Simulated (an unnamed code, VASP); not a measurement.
In3GaAs4: VASP beside the unnamed code

```
Ga As In
1.0
    -2.99978    2.99978    5.99045
     2.99978   -2.99978    5.99045
     2.99978    2.99978   -5.99045
Ga As In
1 4 3
Direct
  0.00000 0.00000 0.00000
  0.35701 0.35701 0.47418
  0.11717 0.64299 0.00000
  0.88283 0.88283 0.52582
  0.64299 0.11717 0.00000
  0.75000 0.25000 0.50000
  0.50000 0.50000 0.00000
  0.25000 0.75000 0.50000
```

Alike in both runs: task single point; functional r2SCAN; k mesh 6 × 6 × 6; occupations fermi-dirac, width 0.02 eV; no spin polarisation.

```csv
,VASP,unnamed code
version,VASP 6.6.1,unnamed code
potentials or method,"VASP PAW PBE potentials, release 64 (Ga_d, As, In_d)","plane waves, PAW"
plane-wave cutoff (eV),520,500
valence electrons in the cell,72,112
```

|  | VASP | unnamed code | unnamed code less VASP |
| --- | --- | --- | --- |
| pressure (GPa) | 0.0 | 0.0 | -0.02 |

VASP's potentials were made for PBE, not for r2SCAN. VASP's potentials hold 72 valence electrons a cell and the unnamed code's 112, so a difference there can come from the potentials and not from the codes.

How long it took:

- unnamed code: 52 s of wall time on 2 threads of an Arm Neoverse V2, started by `dft run input.yaml --threads 2 --pin off --max-ram 3686MiB --backend cpu --events-out ev --progress --plain --runs-dir out`.

Each run was timed once on a shared host, so it is rough. A run may also have computed things that aren't shown. The unnamed code was a development build. These times show the scale of the cost.
